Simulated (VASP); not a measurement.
# Si5Mo2 (I4/mmm) in VASP: single point with PBE

Aim: the single point of Si5Mo2 with PBE.

Program: VASP 6.6.1. These are calculated values, not measurements. Logs are shortened: lines on timing, memory, paths and dates and some standing lists are left out, and cuts for length are marked.

## 1. The cell of the first run

It takes space group I4/mmm (No. 139, tetragonal). The conventional cell has a = 6.240 Å, b = 6.240 Å, c = 5.409 Å, α = 90.00°, β = 90.00°, γ = 90.00°. Within 3.3 Å of Si (site symmetry m2m) lie 7 Si at 2.49 to 3.23 Å and 4 Mo at 2.63 Å. Si (site symmetry 4/mmm) has 12 Si at 2.65 to 3.23 Å and 8 Mo at 3.40 Å within 3.5 Å. Within 3.5 Å of Mo (site symmetry -4m2) lie 12 Si at 2.63 to 3.40 Å and 2 Mo at 2.70 Å.

The cell was generated, and may not be a known phase.

## 2. Single point, PBE

Contents of INCAR:

```
PREC     = Accurate       # precision mode
ENCUT    = 500            # plane-wave cutoff, eV
EDIFF    = 1E-6           # SCF threshold, eV
ISMEAR   = 0              # smearing method
SIGMA    = 0.2            # smearing width, eV
LREAL    = F              # projectors in reciprocal space
LASPH    = T              # aspherical terms in the spheres
NELM     = 120            # most SCF steps
ALGO     = Normal         # electronic algorithm
ISIF     = 2              # what is computed and relaxed
LWAVE    = F              # write WAVECAR
LCHARG   = F              # write CHGCAR
GGA      = PE             # functional
NBANDS   = 33             # bands
GGA_COMPAT= F
```

Contents of KPOINTS:

```
regular mesh
0
Gamma
  4 4 4
```

Contents of POSCAR:

```
Si5Mo2
1.0
   -3.1202417586      3.1202417586      2.7047068810
    3.1202417586     -3.1202417586      2.7047068810
    3.1202417586      3.1202417586     -2.7047068810
Si Mo
5 2
Direct
    0.6993453877      0.3006438148      0.9999892025
    0.3006546123      0.6993561852      0.0000107975
    0.6993561852      0.6993453877      0.3987015729
    0.3006438148      0.3006546123      0.6012984271
    0.0000000000      0.0000000000      0.0000000000
    0.2500000000      0.7500000000      0.5000000000
    0.7500000000      0.2500000000      0.5000000000
```

Potentials or basis: VASP PAW PBE potentials, release 64 (Si, Mo_sv).

The run is started by

```console
cat potpaw_PBE.64/Si/POTCAR potpaw_PBE.64/Mo_sv/POTCAR > POTCAR
mpirun -np 1 vasp_std > vasp.out
```

OUTCAR:

```text
PREC = Accurate
   ENCUT = 500
   EDIFF = 1E-6
   ISMEAR = 0
   LREAL = F
   LASPH = T
   NELM = 120
   ISIF = 2
   GGA = PE

 ion  position               nearest neighbor table
   1  0.699  0.301  1.000-   3 2.49   4 2.49   7 2.63   6 2.63   6 2.63   7 2.63   5 2.65   2 2.85
                             2 2.85
   2  0.301  0.699  0.000-   4 2.49   3 2.49   7 2.63   6 2.63   6 2.63   7 2.63   5 2.65   1 2.85
                             1 2.85
   3  0.699  0.699  0.399-   1 2.49   2 2.49   6 2.63   7 2.63   6 2.63   7 2.63   5 2.65   4 2.85
                             4 2.85
   4  0.301  0.301  0.601-   2 2.49   1 2.49   6 2.63   7 2.63   6 2.63   7 2.63   5 2.65   3 2.85
                             3 2.85
   5  0.000  0.000  0.000-   4 2.65   1 2.65   2 2.65   3 2.65
   6  0.250  0.750  0.500-   1 2.63   2 2.63   4 2.63   3 2.63   3 2.63   2 2.63   4 2.63   1 2.63
                             7 2.70   7 2.70
   7  0.750  0.250  0.500-   4 2.63   1 2.63   3 2.63   2 2.63   4 2.63   1 2.63   2 2.63   3 2.63
                             6 2.70   6 2.70

  LATTYP: Found a body centered tetragonal cell.
 ALAT       =     6.2404835172
 C/A-ratio  =     0.8668260636

  Lattice vectors:

 A1 = (  -3.1202417586,   3.1202417586,   2.7047068810)
 A2 = (   3.1202417586,  -3.1202417586,   2.7047068810)
 A3 = (   3.1202417586,   3.1202417586,  -2.7047068810)

Analysis of symmetry for initial positions (statically):
=====================================================================
 Subroutine PRICEL returns:
 Original cell was already a primitive cell.

 Routine SETGRP: Setting up the symmetry group for a
 body centered tetragonal supercell.

 Subroutine GETGRP returns: Found  8 space group operations
 (whereof  8 operations were pure point group operations)
 out of a pool of 16 trial point group operations.

The static configuration has the point symmetry C_4h.

Analysis of symmetry for dynamics (positions and initial velocities):
=====================================================================
 Subroutine PRICEL returns:
 Original cell was already a primitive cell.

 Routine SETGRP: Setting up the symmetry group for a
 body centered tetragonal supercell.

 Subroutine GETGRP returns: Found  8 space group operations
 (whereof  8 operations were pure point group operations)
 out of a pool of 16 trial point group operations.

The dynamic configuration has the point symmetry C_4h.

 Subroutine INISYM returns: Found  8 space group operations
 (whereof  8 operations are pure point group operations),
[... 100 lines left out ...]
   NFREE  =      0    steps in history (QN), initial steepest desc. (CG)
   ISIF   =      2    stress and relaxation
   ISYM   =      2    0-nonsym 1-usesym 2-fastsym
   POTIM  = 0.5000    time-step for ionic-motion
   TEBEG  =    0.0;   TEEND  =   0.0 temperature during run
   PSTRESS=    0.0 pullay stress
   NELECT =      48.0000    total number of electrons
   NUPDOWN=      -1.0000    fix difference up-down
   EMIN   =  10.00;   EMAX   =-10.00  energy-range for DOS
   EFERMI =   0.00;   METHOD = LEGACY
   ISMEAR =     0;   SIGMA  =   0.20  broadening in eV -4-tet -1-fermi 0-gaus
   EFERMI_NEDOS =   21; number of points for ismear=-14 and -15
   IALGO  =     38    algorithm
   IMIX   =      4    mixing-type and parameters
     AMIX     =   0.40;   BMIX     =  1.00
     AMIX_MAG =   1.60;   BMIX_MAG =  1.00
  volume/ion in A,a.u.               =      15.05       101.54
  Fermi-wavevector in a.u.,A,eV,Ry     =   1.259804  2.380685 21.593893  1.587106
  Thomas-Fermi vector in A             =   2.393346
   LORBIT       =      0    0 simple, 1 ext, 2 COOP (PROOUT), +10 PAW based schemes
   GGA     = PE    functional components
   LHFCALC =     F    Hartree Fock is set to
   AEXX    =    0.0000 exact exchange contribution
   IVDW    =     0    specifies the selected vdW correction
   LEPSILON=     F    determine dielectric tensor
   LRPA    =     F    only Hartree local field effects (RPA)
 non-spin polarized calculation
 Gauss-broadening in eV      SIGMA  =   0.20
  energy-cutoff  :      500.00
  volume of cell :      105.33
 maximum number of plane-waves:      2692
 NGX is ok and might be reduce to    40
   NGX = 19   NGY = 19   NGZ = 19

 number of electron      48.0000000 magnetization

 Free energy of the ion-electron system (eV)
  ---------------------------------------------------
  ext. energy  EPLUGINS =         0.00000000
  ---------------------------------------------------
  free energy    TOTEN  =       -47.10113247 eV

  energy without entropy =      -47.02217417  energy(sigma->0) =      -47.06165332

 E-fermi :  10.6961     XC(G=0): -11.7108

 val. band max:       10.6736142974   @ k =  -0.2500   0.5000   0.2500
 cond. band min:      10.9105029905   @ k =  -0.2500   0.5000   0.2500
 fundamental gap:      0.2368886931
 Fermi energy:        10.6961005123

 k-point     1 :       0.0000    0.0000    0.0000
  band No.  band energies     occupation
      1     -50.2602      2.00000
      2     -50.1297      2.00000
      3     -24.9709      2.00000
      4     -24.4095      2.00000
      5     -24.4095      2.00000
      6     -24.2776      2.00000
[... 493 lines left out ...]
     32      14.1894      0.00000
     33      14.8446      0.00000

------------------------ aborting loop because EDIFF is reached ----------------------------------------

  FORCE on cell =-STRESS in cart. coord.  units (eV):
  Direction    XX          YY          ZZ          XY          YZ          ZX
  --------------------------------------------------------------------------------------
  -------------------------------------------------------------------------------------
  Total        0.3299073      0.3299073      0.0547470      0.0000000     -0.0000000      0.0000000
  in kB        5.0181756      5.0181756      0.8327495      0.0000000     -0.0000000      0.0000000
  external PRESSURE =       3.6230336 kB  Pullay stress =       0.0000000 kB

 VOLUME and BASIS-vectors are now :
 -----------------------------------------------------------------------------
  energy-cutoff  :      500.00
  volume of cell :      105.33
      direct lattice vectors                 reciprocal lattice vectors
    -3.120241759  3.120241759  2.704706881     0.000000000  0.160243993  0.184862916
     3.120241759 -3.120241759  2.704706881     0.160243993  0.000000000  0.184862916
     3.120241759  3.120241759 -2.704706881     0.160243993  0.160243993  0.000000000

 POSITION                                       TOTAL-FORCE (eV/Angst)
 -----------------------------------------------------------------------------------
      1.87616      4.36425      0.00000        -0.065615      0.066219     -0.000000
      1.24408     -1.24401      2.70471         0.065615     -0.066219      0.000000
      1.24401      1.24408      2.70471         0.066219      0.065615     -0.000000
      1.87623      1.87616      0.00000        -0.066219     -0.065615      0.000000
      0.00000      0.00000      0.00000        -0.000000      0.000000     -0.000000
      3.12024      0.00000      1.35235        -0.000000      0.000000     -0.000000
      0.00000      3.12024      1.35235        -0.000000      0.000000     -0.000000
 -----------------------------------------------------------------------------------
    total drift:                                0.000000      0.000000      0.000000

  FREE ENERGIE OF THE ION-ELECTRON SYSTEM (eV)
  ---------------------------------------------------
  free  energy   TOTEN  =       -47.1011324658 eV

  energy  without entropy=      -47.0221741674  energy(sigma->0) =      -47.06165332
```

It took 52 s on 1 thread of Intel Xeon 8481C, shared host; peak memory 0.25 GiB.

What came out:

```yaml
Free_energy: -47.1011 eV
Pressure: 0.4 GPa
Largest_force: 0.093 eV/Å
Band_gap_on_the_k_mesh: zero (bands 24 and 25 overlap by 1.16 eV)
```

Forces on the atoms (eV/Å):
```
Si  -0.066  0.066  0.000
Si   0.066 -0.066  0.000
Si   0.066  0.066  0.000
Si  -0.066 -0.066  0.000
Si   0.000  0.000  0.000
Mo   0.000  0.000  0.000
Mo   0.000  0.000  0.000
```

Stress tensor (GPa, compression positive):
```
0.50 0.00 0.00
0.00 0.50 0.00
0.00 0.00 0.08
```

Caveat: the k points lie up to 0.38 Å⁻¹ apart, too coarse for converged energies and pressures of a metal.

The gap in the log of VASP goes by the Fermi energy; the results here count the filled bands.